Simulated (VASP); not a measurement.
BaErB4, 6 atoms in the cell. It takes space group R3m (No. 160, trigonal). Conventional cell: a = 5.722 Å, b = 5.722 Å, c = 10.628 Å, α = 90.00°, β = 90.00°, γ = 120.00°. Within 4.1 Å of Ba (site symmetry 3m) lie 13 B at 3.09 to 3.43 Å and 4 Er at 3.31 to 3.75 Å. Er (site symmetry 3m) has 9 B at 2.57 to 3.31 Å and 3 Ba at 3.31 Å within 3.4 Å. B (site symmetry m) has 3 B at 1.68 to 1.78 Å within 2.2 Å. B (site symmetry 3m) has 3 B at 1.68 Å within 2.2 Å. The cell was generated, and may not be a known phase.

* Program: VASP 6.6.1
* Task: single point
* Functional: PBE
* Potentials or basis: VASP PAW PBE potentials, release 64 (Ba_sv, Er_3, B), 4f in core
* Cutoff: 500 eV
* k mesh: 6 × 6 × 6
* Occupations: gaussian, width 0.1 eV
* Spin: no spin polarisation
* Dipole correction: no
* Further INCAR settings: ALGO = Normal; EDIFF = 1e-06; NBANDS = 24

Potentials or basis: VASP PAW PBE potentials, release 64 (Ba_sv, Er_3, B), 4f in core.

Launch:

```sh
$ cat potpaw_PBE.64/Ba_sv/POTCAR potpaw_PBE.64/Er_3/POTCAR potpaw_PBE.64/B/POTCAR > POTCAR
$ mpirun -np 1 vasp_std > vasp.out
```

Hardware: 1 thread of Intel(R) Xeon(R) Platinum 8375C CPU @ 2.90GHz (Ice Lake) (shared host).

Task: Estimate the wall time of this run.

Result: Wall time 84 s on 1 thread of Intel(R) Xeon(R) Platinum 8375C CPU @ 2.90GHz (Ice Lake) (shared host), peak memory 0.25 GiB. Counts: scf iterations 13, k points 32.
